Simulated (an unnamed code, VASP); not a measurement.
Pb in VASP and in the unnamed code

```
Pb
1.0
     3.54204    0.00000    0.00000
    -1.77102    3.06750    0.00000
     0.00000    0.00000    5.84858
Pb
2
Direct
  0.33333 0.66667 0.25000
  0.66667 0.33333 0.75000
```

Alike in both runs: functional PBE; k mesh 12 × 12 × 6; occupations gaussian, width 0.1 eV; no spin polarisation.

The unnamed code relaxed the structure, and its values are those at the end. VASP's run is a single point on that final structure, the one shown.

```csv
,VASP,unnamed code
version,VASP 6.6.1,unnamed code
potentials or method,"VASP PAW PBE potentials, release 64 (Pb_d)","scalar-relativistic, plane waves, PAW"
plane-wave cutoff (eV),520,420
valence electrons in the cell,28,28
```

|  | VASP | unnamed code | unnamed code less VASP |
| --- | --- | --- | --- |
| gap on the k mesh at the Fermi level (eV) | none | none | - |
| pressure (GPa) | 0.0 | 0.0 | +0.05 |

A gap of «none» marks a metal or a gap that the smearing closes.

Neither program's run includes spin-orbit coupling.

Run times:

- unnamed code: 3.4 s of wall time on 2 threads of an Intel Xeon Platinum 8581C (Emerald Rapids), started by `dft run input.yaml --threads 2 --pin off --max-ram 5120MiB --backend cpu --events-out ev --progress --plain --runs-dir out`.

Each run was timed once on a shared host, so it is rough. The unnamed code's time covers its whole relaxation, of 2 steps. The unnamed code was a development build. These times show the scale of the cost.
